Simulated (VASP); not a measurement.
# BP (F-43m) in VASP: further runs

Runs on BP. Level: MS2. Tasks: relaxation of cell and atoms.

Program: VASP 6.6.1. These are calculated values, not measurements. Logs are shortened: lines on timing, memory, paths and dates and some standing lists are left out, and cuts for length are marked.

## (1) The cell of the first run

It takes space group F-43m (No. 216, cubic). The conventional cell has a = 4.568 Å, b = 4.568 Å, c = 4.568 Å, α = 90.00°, β = 90.00°, γ = 90.00°. Within 2.6 Å of P (site symmetry -43m) lie 4 B at 1.98 Å. B (site symmetry -43m) has 4 P at 1.98 Å within 2.6 Å.

## (2) Relaxation of cell and atoms, MS2 (11.92 Å³/atom)

POSCAR reads:

```
BP
1.0
    0.0000000000      2.2840269280      2.2840269280
    2.2840269280      0.0000000000      2.2840269280
    2.2840269280      2.2840269280      0.0000000000
P B
1 1
Direct
    0.7500000000      0.7500000000      0.7500000000
    0.0000000000      0.0000000000      0.0000000000
```

INCAR.step1 reads:

```
SYSTEM = BP
METAGGA = MS2
ISMEAR = 0
SIGMA = 0.03
LWAVE = .FALSE.
LCHARG = .FALSE.
NSW = 80
PREC = Accurate
LASPH = .TRUE.
LREAL = .FALSE.
ALGO = Normal
EDIFF = 1E-6
NELM = 120
GGA_COMPAT = .FALSE.
IBRION = 2
ISIF = 3
EDIFFG = -0.005
NELMIN = 4
ENCUT = 480
EFERMI = MIDGAP
LMIXTAU = .TRUE.
POTIM = 0.5
```

INCAR.step3 reads:

```
SYSTEM = BP
METAGGA = MS2
ISMEAR = 0
SIGMA = 0.03
LWAVE = .FALSE.
LCHARG = .FALSE.
PREC = Accurate
LASPH = .TRUE.
LREAL = .FALSE.
ALGO = Normal
EDIFF = 1E-6
NELM = 120
GGA_COMPAT = .FALSE.
ISIF = 2
ENCUT = 480
EFERMI = MIDGAP
LMIXTAU = .TRUE.
```

KPOINTS reads:

```
Automatic mesh
0
Gamma
  7 7 7
  0 0 0
```

Potentials or basis: VASP PAW PBE potentials, release 64 (P, B).

Launch:

```console
$ cat potpaw_PBE.64/P/POTCAR potpaw_PBE.64/B/POTCAR > POTCAR
$ cp INCAR.step1 INCAR
$ cp POSCAR.step1 POSCAR
$ mpirun -np 1 vasp_std > vasp.out
$ cp CONTCAR POSCAR
$ mpirun -np 1 vasp_std > vasp.out
$ cp CONTCAR POSCAR
$ cp INCAR.step3 INCAR
$ mpirun -np 1 vasp_std > vasp.out
```

OUTCAR:

```text
SYSTEM = BP
   METAGGA = MS2
   ISMEAR = 0
   PREC = Accurate
   LASPH = .TRUE.
   LREAL = .FALSE.
   EDIFF = 1E-6
   NELM = 120
   ISIF = 2
   ENCUT = 480
   EFERMI = MIDGAP

 Found     20 irreducible k-points:

 Following reciprocal coordinates:
            Coordinates               Weight
  0.000000  0.000000  0.000000      1.000000
  0.142857  0.000000  0.000000      8.000000
  0.285714  0.000000  0.000000      8.000000
  0.428571  0.000000  0.000000      8.000000
  0.142857  0.142857  0.000000      6.000000
  0.285714  0.142857  0.000000     24.000000
   k-points           NKPTS =     20   k-points in BZ     NKDIM =     20   number of bands    NBANDS=      8
   number of dos      NEDOS =    301   number of ions     NIONS =      2
   total plane-waves  NPLWV =  13824
   dimension x,y,z NGX =    24 NGY =   24 NGZ =   24
   dimension x,y,z NGXF=    48 NGYF=   48 NGZF=   48
   ions per type =               1   1
   NGX,Y,Z   is equivalent  to a cutoff of  12.48, 12.48, 12.48 a.u.
   NGXF,Y,Z  is equivalent  to a cutoff of  24.96, 24.96, 24.96 a.u.
 SYSTEM =  BP
   PREC   = accura    normal or accurate (medium, high low for compatibility)
   ISTART =      0    job   : 0-new  1-cont  2-samecut
   ICHARG =      2    charge: 1-file 2-atom 10-const
   ISPIN  =      1    spin polarized calculation?
   LNONCOLLINEAR =      F non collinear calculations
   LSORBIT =      F    spin-orbit coupling
   LASPH  =      T    aspherical Exc in radial PAW
   ENCUT  =  480.0 eV  35.28 Ry    5.94 a.u.   5.71  5.71  5.71*2*pi/ulx,y,z
   NELM   =    120;   NELMIN=  2; NELMDL=  0     # of ELM steps
   EDIFF  = 0.1E-05   stopping-criterion for ELM
   LREAL  =      F    real-space projection
[... 7 lines left out ...]
   TEBEG  =    0.0;   TEEND  =   0.0 temperature during run

   SCALEE = 1.0000    scale energy and forces
   PSTRESS=    0.0 pullay stress
   NELECT =       8.0000    total number of electrons
   NUPDOWN=      -1.0000    fix difference up-down
   EMIN   =  10.00;   EMAX   =-10.00  energy-range for DOS
   EFERMI =   0.00;   METHOD = MIDGAP
   ISMEAR =     0;   SIGMA  =   0.03  broadening in eV -4-tet -1-fermi 0-gaus
   EFERMI_NEDOS =   21; number of points for ismear=-14 and -15
   IALGO  =     38    algorithm
   IMIX   =      4    mixing-type and parameters
     AMIX     =   0.40;   BMIX     =  1.00
     AMIX_MAG =   1.60;   BMIX_MAG =  1.00
  volume/ion in A,a.u.               =      11.56        77.99
  Fermi-wavevector in a.u.,A,eV,Ry     =   1.149433  2.172114 17.975975  1.321197
  Thomas-Fermi vector in A             =   2.286103
   LORBIT       =      0    0 simple, 1 ext, 2 COOP (PROOUT), +10 PAW based schemes
   METAGGA = MS2    functional components
   LHFCALC =     F    Hartree Fock is set to
   AEXX    =    0.0000 exact exchange contribution
   IVDW    =     0    specifies the selected vdW correction
   LEPSILON=     F    determine dielectric tensor
   LRPA    =     F    only Hartree local field effects (RPA)

   CSHIFT  =0.1000    complex shift for real part using Kramers Kronig

   OMEGAMAX=  -1.0    maximum frequency
 non-spin polarized calculation
 Gauss-broadening in eV      SIGMA  =   0.03
  energy-cutoff  :      480.00
  volume of cell :       23.11
 maximum number of plane-waves:       560
   NGX = 11   NGY = 11   NGZ = 11

 number of electron       8.0000001 magnetization

 Free energy of the ion-electron system (eV)
  ---------------------------------------------------
  ext. energy  EPLUGINS =         0.00000000
  ---------------------------------------------------
  free energy    TOTEN  =       -19.13822458 eV

  energy without entropy =      -19.13822458  energy(sigma->0) =      -19.13822458

 E-fermi :   8.1103     XC(G=0): -11.4003

 val. band max:        7.2705816278   @ k =   0.0000   0.0000   0.0000
 cond. band min:       8.9500633256   @ k =   0.4286   0.4286   0.0000
 fundamental gap:      1.6794816978
 Fermi energy:         8.1103224767

 k-point     1 :       0.0000    0.0000    0.0000
  band No.  band energies     occupation
      1      -8.6342      2.00000
      2       7.2706      2.00000
      3       7.2706      2.00000
      4       7.2706      2.00000
      5      11.4702      0.00000
      6      11.4702      0.00000
      7      11.4702      0.00000
      8      16.0676      0.00000

 k-point     2 :       0.1429    0.0000    0.0000
  band No.  band energies     occupation
      1      -8.2531      2.00000
      2       5.0586      2.00000
      3       6.7795      2.00000
      4       6.7795      2.00000
      5      11.9591      0.00000
      6      12.1864      0.00000
      7      12.1864      0.00000
      8      16.9449      0.00000

 k-point     3 :       0.2857    0.0000    0.0000
  band No.  band energies     occupation
      1      -7.1476      2.00000
      2       1.5628      2.00000
      3       6.0357      2.00000
      4       6.0357      2.00000
      5      11.9311      0.00000
      6      12.8992      0.00000
      7      12.8992      0.00000
      8      18.1389      0.00000

 k-point     4 :       0.4286    0.0000    0.0000
  band No.  band energies     occupation
      1      -5.6000      2.00000
      2      -1.3238      2.00000
      3       5.6071      2.00000
      4       5.6071      2.00000
      5      11.7762      0.00000
      6      12.7727      0.00000
      7      12.7727      0.00000
      8      18.1075      0.00000

 k-point     5 :       0.1429    0.1429    0.0000
  band No.  band energies     occupation
      1      -8.1254      2.00000
      2       5.7995      2.00000
      3       5.9247      2.00000
      4       5.9247      2.00000
      5      10.5857      0.00000
      6      13.4008      0.00000
      7      13.4008      0.00000
      8      15.5816      0.00000

 k-point     6 :       0.2857    0.1429    0.0000
  band No.  band energies     occupation
      1      -7.2558      2.00000
      2       2.8040      2.00000
      3       5.1360      2.00000
      4       5.3908      2.00000
      5      10.9101      0.00000
      6      14.1458      0.00000
      7      14.5512      0.00000
      8      14.6406      0.00000

 [... further k-points ...]

------------------------ aborting loop because EDIFF is reached ----------------------------------------

  FORCE on cell =-STRESS in cart. coord.  units (eV):
  Direction    XX          YY          ZZ          XY          YZ          ZX
  --------------------------------------------------------------------------------------
  -------------------------------------------------------------------------------------
  Total       -0.0013706     -0.0013706     -0.0013706     -0.0000000     -0.0000000      0.0000000
  in kB       -0.0950085     -0.0950085     -0.0950085     -0.0000000     -0.0000000      0.0000000
  external PRESSURE =      -0.0950085 kB  Pullay stress =       0.0000000 kB

 VOLUME and BASIS-vectors are now :
 -----------------------------------------------------------------------------
  energy-cutoff  :      480.00
  volume of cell :       23.11
      direct lattice vectors                 reciprocal lattice vectors
     0.000000000  2.260881130  2.260881130    -0.221152715  0.221152715  0.221152715
     2.260881130  0.000000000  2.260881130     0.221152715 -0.221152715  0.221152715
     2.260881130  2.260881130  0.000000000     0.221152715  0.221152715 -0.221152715

 POSITION                                       TOTAL-FORCE (eV/Angst)
 -----------------------------------------------------------------------------------
      3.39132      3.39132      3.39132        -0.000000      0.000000      0.000000
      0.00000      0.00000      0.00000         0.000000      0.000000     -0.000000
 -----------------------------------------------------------------------------------
    total drift:                               -0.000002     -0.000002     -0.000002

  FREE ENERGIE OF THE ION-ELECTRON SYSTEM (eV)
  ---------------------------------------------------
  free  energy   TOTEN  =       -19.1382245813 eV

  energy  without entropy=      -19.1382245813  energy(sigma->0) =      -19.13822458
```

It took 76 s on 1 thread of Intel Xeon Platinum 8259CL at 2.50GHz (Skylake/Cascade Lake), shared host; peak memory 0.14 GiB.

What came out:

| Item | Value |
| --- | --- |
| Free energy | -19.1382 eV |
| Relaxed volume | 11.56 Å³/atom |
| Relaxed cell | a = 3.197 Å, b = 3.197 Å, c = 3.197 Å, α = 60.00°, β = 60.00°, γ = 60.00° |
| Space group after relaxing (to 0.1 Å) | F-43m (No. 216) |
| Energy gained by relaxing | 5.7 meV/atom |
| Ionic steps | 4 |
| Pressure after relaxing | 0.0 GPa |
| Band gap on the k mesh | 1.68 eV (least direct gap 4.20 eV) |

Step by step:
| step | energy change (eV) | largest force (eV/Å) | pressure (GPa) | volume (Å³) |
| --- | --- | --- | --- | --- |
| 1 | 0.0000 | 0.0000 | -5.10 | 23.83 |
| 2 | -0.0038 | 0.0000 | 4.59 | 22.55 |
| 3 | -0.0117 | 0.0000 | 0.00 | 23.11 |
| 4 | -0.0114 | 0.0000 | -0.01 | 23.11 |

Final structure:
```cif
data_structure
_symmetry_space_group_name_H-M 'P 1'
_symmetry_Int_Tables_number 1
_cell_length_a 3.1974
_cell_length_b 3.1974
_cell_length_c 3.1974
_cell_angle_alpha 60.000
_cell_angle_beta 60.000
_cell_angle_gamma 60.000
_cell_volume 23.11
loop_
_atom_site_label
_atom_site_type_symbol
_atom_site_fract_x
_atom_site_fract_y
_atom_site_fract_z
_atom_site_occupancy
P1 P 0.75000 0.75000 0.75000 1
B1 B 0.00000 0.00000 0.00000 1
```

Levels at points of the mesh, in eV from the valence-band top:
```csv
k point,band 2,band 3,band 4,band 5,band 6,band 7
"(0.00, 0.00, 0.00)",0.00,0.00,0.00,4.20,4.20,4.20
```

Caveat: the PAW data sets were made with another functional, which shifts forces and pressure a little; an odd mesh through Γ misses points on the zone boundary, where band edges can lie.

## (3) Relaxation of cell and atoms, MS2 (11.92 Å³/atom)

POSCAR is that of step 2.

Edit INCAR.step1 of step 2 so:

```diff
@@ -11,3 +11,3 @@
 ALGO = Normal
-EDIFF = 1E-6
+EDIFF = 1E-7
 NELM = 120
@@ -16,5 +16,5 @@
 ISIF = 3
-EDIFFG = -0.005
+EDIFFG = -0.002
 NELMIN = 4
-ENCUT = 480
+ENCUT = 670
 EFERMI = MIDGAP
```

INCAR.step4 reads:

```
SYSTEM = BP
METAGGA = MS2
ISMEAR = 0
SIGMA = 0.03
LWAVE = .FALSE.
LCHARG = .FALSE.
PREC = Accurate
LASPH = .TRUE.
LREAL = .FALSE.
ALGO = Normal
EDIFF = 1E-7
NELM = 120
GGA_COMPAT = .FALSE.
ISIF = 2
ENCUT = 670
EFERMI = MIDGAP
LMIXTAU = .TRUE.
```

KPOINTS reads:

```
Automatic mesh
0
Gamma
  10 10 10
  0 0 0
```

Potentials or basis: VASP PAW PBE potentials, release 64 (P, B).

Launch:

```console
$ cat potpaw_PBE.64/P/POTCAR potpaw_PBE.64/B/POTCAR > POTCAR
$ cp INCAR.step1 INCAR
$ cp POSCAR.step1 POSCAR
$ mpirun -np 1 vasp_std > vasp.out
$ cp CONTCAR POSCAR
$ mpirun -np 1 vasp_std > vasp.out
$ cp CONTCAR POSCAR
$ mpirun -np 1 vasp_std > vasp.out
$ cp CONTCAR POSCAR
$ cp INCAR.step4 INCAR
$ mpirun -np 1 vasp_std > vasp.out
```

It took 7.3 min on 1 thread of Intel Xeon Platinum 8259CL at 2.50GHz (Skylake/Cascade Lake), shared host; peak memory 0.17 GiB.

It converged, with:

```
Free energy                           : -19.1474 eV
Relaxed volume                        : 11.55 Å³/atom
Relaxed cell                          : a = 3.197 Å, b = 3.197 Å, c = 3.197 Å, α = 60.00°, β = 60.00°, γ = 60.00°
Space group after relaxing (to 0.1 Å) : F-43m (No. 216)
Energy gained by relaxing             : 5.8 meV/atom
Ionic steps                           : 5
Pressure after relaxing               : 0.0 GPa
Band gap on the k mesh                : 1.70 eV (least direct gap 4.20 eV)
```

The path:
| step | energy change (eV) | largest force (eV/Å) | pressure (GPa) | volume (Å³) |
| --- | --- | --- | --- | --- |
| 1 | 0.0000 | 0.0000 | -5.14 | 23.83 |
| 2 | -0.0038 | 0.0000 | 4.63 | 22.54 |
| 3 | -0.0119 | 0.0000 | -0.01 | 23.11 |
| 4 | -0.0117 | 0.0000 | -0.01 | 23.11 |
| 5 | -0.0117 | 0.0000 | -0.01 | 23.11 |

Final structure:
```xyz
2
Lattice="0.0000 2.2607 2.2607 2.2607 0.0000 2.2607 2.2607 2.2607 0.0000" Properties=species:S:1:pos:R:3 pbc="T T T"
P     3.3911    3.3911    3.3911
B     0.0000    0.0000    0.0000
```

Levels at points of the mesh, in eV from the valence-band top:
```csv
k point,band 1,band 2,band 3,band 4,band 5,band 6,band 7,band 8
"(0.00, 0.00, 0.00)",-15.90,0.00,0.00,0.00,4.20,4.20,4.20,8.80
"(0.50, 0.00, 0.00)",-12.47,-9.17,-1.72,-1.72,4.49,5.46,5.46,10.79
"(0.50, 0.50, 0.00)",-10.83,-8.80,-4.09,-4.09,1.73,2.19,13.40,13.40
```

Caveat: the PAW data sets were made with another functional, which shifts forces and pressure a little.
